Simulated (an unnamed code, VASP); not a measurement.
Ga2O3 in VASP and in the unnamed code

The input INCAR:

```
SYSTEM = Ga2O3
ALGO = Normal
EDIFF = 1E-6
EDIFFG = -0.005
ENCUT = 600
GGA = PE
IBRION = 2
ISIF = 3
ISMEAR = 0
LASPH = .TRUE.
LCHARG = .FALSE.
LREAL = .FALSE.
LWAVE = .FALSE.
NELM = 80
NSW = 100
PREC = Accurate
SIGMA = 0.02
```

File KPOINTS:

```
k-points
0
G
  6 6 6
  0 0 0
```

File POSCAR:

```
Ga2O3
1.0
    2.4986991900      1.4426246500      4.4835497700
   -2.4986991900      1.4426246500      4.4835497700
    0.0000000000     -2.8852493000      4.4835497700
Ga O
4 6
Direct
    0.8555855800      0.8555855800      0.8555855800
    0.6444144200      0.6444144200      0.6444144200
    0.1444144200      0.1444144200      0.1444144200
    0.3555855800      0.3555855800      0.3555855800
    0.7500000000      0.4468328200      0.0531671800
    0.4468328200      0.0531671800      0.7500000000
    0.0531671800      0.7500000000      0.4468328200
    0.2500000000      0.5531671800      0.9468328200
    0.9468328200      0.2500000000      0.5531671800
    0.5531671800      0.9468328200      0.2500000000
```

Input for the unnamed code:

```yaml
crystal:
  lattice:
    - [2.49869919, 1.44262465, 4.48354977]
    - [-2.49869919, 1.44262465, 4.48354977]
    - [0.0, -2.8852493, 4.48354977]
  atoms:
    - { symbol: Ga, position: [0.85558558, 0.85558558, 0.85558558] }
    - { symbol: Ga, position: [0.64441442, 0.64441442, 0.64441442] }
    - { symbol: Ga, position: [0.14441442, 0.14441442, 0.14441442] }
    - { symbol: Ga, position: [0.35558558, 0.35558558, 0.35558558] }
    - { symbol: O, position: [0.75, 0.44683282, 0.05316718] }
    - { symbol: O, position: [0.44683282, 0.05316718, 0.75] }
    - { symbol: O, position: [0.05316718, 0.75, 0.44683282] }
    - { symbol: O, position: [0.25, 0.55316718, 0.94683282] }
    - { symbol: O, position: [0.94683282, 0.25, 0.55316718] }
    - { symbol: O, position: [0.55316718, 0.94683282, 0.25] }
basis:
  ecutwfc: 420
kpoints:
  mp_grid: { grid: [6, 6, 6] }
hamiltonian:
  xc: pbe
scf:
  occupations: { method: gaussian, width: 0.02 }
output:
  forces: true
  stress: true
  eigenvalues: true
relax:
  adjacent_minimum: "off"
  f_tol: 0.005
  max_steps: 80
  cell: { stress_tol: 0.05 }
```

Alike in both runs: task relaxation of cell and atoms; functional PBE; k mesh 6 × 6 × 6; occupations gaussian, width 0.02 eV; no spin polarisation.

|  | VASP | unnamed code |
| --- | --- | --- |
| version | VASP 6.6.1 | unnamed code |
| potentials or method | VASP PAW PBE potentials, release 64 (Ga_d, O) | scalar-relativistic, plane waves, PAW |
| plane-wave cutoff (eV) | 600 | 420 |
| valence electrons in the cell | 88 | 88 |

```csv
,VASP,unnamed code,unnamed code less VASP
"gap on the k mesh at the Fermi level, each at its own relaxed structure (eV)",2.36,2.40,+0.046
relaxed volume (Å³/atom),10.10,10.06,-0.036
relaxed length of the cell vector where the two differ most in proportion (Å),5.405,5.399,-0.0060
```

Cost of the runs:

|  | VASP | unnamed code |
| --- | --- | --- |
| wall time | not given | 18 s |
| run on | 1 core | 8 threads |
| processor | Intel Xeon Platinum 8488C (Sapphire Rapids) | Arm Neoverse V1 |
| launch command | `mpirun -np 1 vasp_std > vasp.out` | `dft run input.yaml --threads 8 --pin off --max-ram 20480MiB --backend cpu --events-out ev --progress --plain --runs-dir out` |

Each run was timed once on a host shared with other jobs, which can slow it. The unnamed code's time covers its whole relaxation, of 9 steps. The unnamed code was a development build. These times show the scale of the cost.
